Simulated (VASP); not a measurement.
Input of a VASP 6.6.1 run:

POSCAR

```
Si64C
1.0
   10.8655790000      0.0000000000      0.0000000000
    0.0000000000     10.8655790000      0.0000000000
    0.0000000000      0.0000000000     10.8655790000
Si C
64 1
Direct
    0.9987160000      0.9989730000      0.9970090000
    0.0048890000      0.0050540000      0.4980180000
    0.0005350000      0.5041060000      0.0002720000
    0.0140090000      0.4886790000      0.4941740000
    0.5039070000      0.0007380000      0.0004350000
    0.4885450000      0.0141550000      0.4943800000
    0.5039390000      0.5041990000      0.9972770000
    0.5018730000      0.5020360000      0.4985800000
    0.1237040000      0.1239440000      0.1210760000
    0.1186120000      0.1187390000      0.6445980000
    0.1268970000      0.6305460000      0.1228930000
    0.1275670000      0.6234530000      0.6221720000
    0.6303250000      0.1271730000      0.1230220000
    0.6233430000      0.1277620000      0.6222450000
    0.6277180000      0.6279860000      0.1253470000
    0.6279820000      0.6281590000      0.6224310000
    0.2515570000      0.2517760000      0.0017410000
    0.2554380000      0.2552830000      0.5573390000
    0.2514540000      0.7522690000      0.9983500000
    0.2517030000      0.7517270000      0.4998400000
    0.7519180000      0.2516580000      0.9983480000
    0.7515560000      0.2518440000      0.4998230000
    0.7519180000      0.7521030000      0.9987220000
    0.7525930000      0.7528730000      0.4969620000
    0.3795300000      0.3797490000      0.1214700000
    0.3895830000      0.3895850000      0.6455220000
    0.3789200000      0.8735210000      0.1221530000
    0.3752620000      0.8804710000      0.6230780000
    0.8732620000      0.3792070000      0.1220010000
    0.8803290000      0.3754820000      0.6229540000
    0.8757840000      0.8760540000      0.1264160000
    0.8783750000      0.8785240000      0.6219440000
    0.2494030000      0.9948380000      0.2414110000
    0.2533380000      0.9971800000      0.7581870000
    0.2529410000      0.5061710000      0.2432680000
    0.2499280000      0.5077460000      0.7579960000
    0.7512720000      0.0018960000      0.2507460000
    0.7498470000      0.0016450000      0.7455090000
    0.7511390000      0.5020550000      0.2503500000
    0.7542720000      0.5024240000      0.7459720000
    0.3632760000      0.1371950000      0.3519750000
    0.3775910000      0.1267870000      0.8789450000
    0.3755660000      0.6266470000      0.3745290000
    0.3793150000      0.6321320000      0.8752490000
    0.8768650000      0.1281100000      0.3745780000
    0.8725080000      0.1248470000      0.8750470000
    0.8818380000      0.6215190000      0.3756520000
    0.8770360000      0.6277560000      0.8730150000
    0.9945340000      0.2497230000      0.2412890000
    0.9969860000      0.2534720000      0.7580890000
    0.0016270000      0.7514760000      0.2507200000
    0.0015410000      0.7500080000      0.7454730000
    0.5059100000      0.2532610000      0.2433550000
    0.5075990000      0.2499720000      0.7581160000
    0.5017870000      0.7513750000      0.2504560000
    0.5022790000      0.7544830000      0.7459680000
    0.1369660000      0.3634300000      0.3518580000
    0.1266030000      0.3777810000      0.8788180000
    0.1278900000      0.8769390000      0.3746080000
    0.1245740000      0.8728010000      0.8750550000
    0.6265960000      0.3757920000      0.3745140000
    0.6318740000      0.3796410000      0.8753000000
    0.6212420000      0.8820740000      0.3757120000
    0.6275180000      0.8772820000      0.8731150000
    0.2472430000      0.2474640000      0.3966940000
```

INCAR.step1

```
SYSTEM = Si64C
  ALGO = Normal
  EDIFF = 1E-5
  ENCUT = 520
  GGA = PE
  GGA_COMPAT = .FALSE.
  ISIF = 2
  ISMEAR = -1
  ISYM = -1
  LASPH = .TRUE.
  LCHARG = .FALSE.
  LREAL = Auto
  LWAVE = .TRUE.
  NBANDS = 168
  NELM = 120
  PREC = Accurate
  SIGMA = 0.05
```

INCAR.step2

```
SYSTEM = Si64C
  ALGO = Normal
  EDIFF = 1E-6
  ENCUT = 520
  GGA = PE
  GGA_COMPAT = .FALSE.
  HFSCREEN = 0.2079
  ISIF = 2
  ISMEAR = -1
  ISTART = 1
  ISYM = -1
  LASPH = .TRUE.
  LCHARG = .FALSE.
  LHFCALC = .TRUE.
  LREAL = Auto
  LWAVE = .FALSE.
  NBANDS = 168
  NELM = 120
  PREC = Accurate
  PRECFOCK = Fast
  SIGMA = 0.05
```

Contents of KPOINTS:

```
explicit points
1
Reciprocal
  0.25000000   0.25000000   0.25000000 1
```

Potentials or basis: VASP PAW PBE potentials, release 64 (Si, C).

Run with:

```sh
$ cat potpaw_PBE.64/Si/POTCAR potpaw_PBE.64/C/POTCAR > POTCAR
$ cp INCAR.step1 INCAR
$ mpirun -np 1 vasp_std > vasp.out
$ cp INCAR.step2 INCAR
$ mpirun -np 1 vasp_std > vasp.out
```

(1) What does it give for the band gap on the k mesh?

(2) Estimate the pressure.

(3) Predict the largest force.

## Answers

(1) 1.00 eV.

(2) 0.5 GPa.

(3) 0.515 eV/Å.

Caveat: the PAW data sets were made with another functional, which shifts forces and pressure a little.

Cost: the HSE06 single point behind this (65 atoms in its input) took 26 min of wall time on one MPI rank of Intel Xeon 6975P-C (Granite Rapids). The host was shared with other jobs, which can slow a run.
